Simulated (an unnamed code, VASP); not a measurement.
# One calculation of CsPbCl3, two programs

```
Cs Pb Cl
1.0
     5.62116   -0.29585   -0.29585
    -0.29585    5.62116   -0.29585
    -0.29585   -0.29585    5.62116
Cs Pb Cl
1 1 3
Cartesian
  0.0000 0.0000 0.0000
  2.5147 2.5147 2.5147
  -0.2959 2.6627 2.6627
  2.6627 -0.2959 2.6627
  2.6627 2.6627 -0.2959
```

Alike in both runs: task single point; functional PBE; k mesh 6 × 6 × 6; occupations gaussian, width 0.05 eV; no spin polarisation.

|  | VASP | unnamed code |
| --- | --- | --- |
| version | VASP 6.6.1 | unnamed code |
| potentials or method | VASP PAW PBE potentials, release 64 (Cs_sv, Pb_d, Cl) | scalar-relativistic, plane waves, PAW |
| plane-wave cutoff (eV) | 520 | 420 |
| valence electrons in the cell | 44 | 44 |

The unnamed code gave:

| Quantity | Value |
| --- | --- |
| gap on the k mesh at the Fermi level (eV) | 1.53 |
| least direct gap on the mesh (eV) | 1.53 |
| pressure (GPa) | 1.6 |
| traceless stress, the component that is largest in VASP (GPa) | 0.59 |

Question: What did VASP give for the same quantities?

Answer: gap on the k mesh at the Fermi level (eV): 1.54; least direct gap on the mesh (eV): 1.54; pressure (GPa): 1.6; traceless stress, the component that is largest in VASP (GPa): 0.59.

With one functional, cell and mesh, what is left measures potentials, basis and numerics.

Neither program's run includes spin-orbit coupling.

Run times:

- unnamed code: 10 s of wall time on 1 thread of an Arm Neoverse V1, started by `dft run input.yaml --threads 1 --pin off --max-ram 2560MiB --backend cpu --events-out ev --progress --plain --runs-dir out`.

Each time is that of a single run on a host shared with other jobs, which can slow it. A run may also have computed things that aren't shown. The unnamed code was a development build.
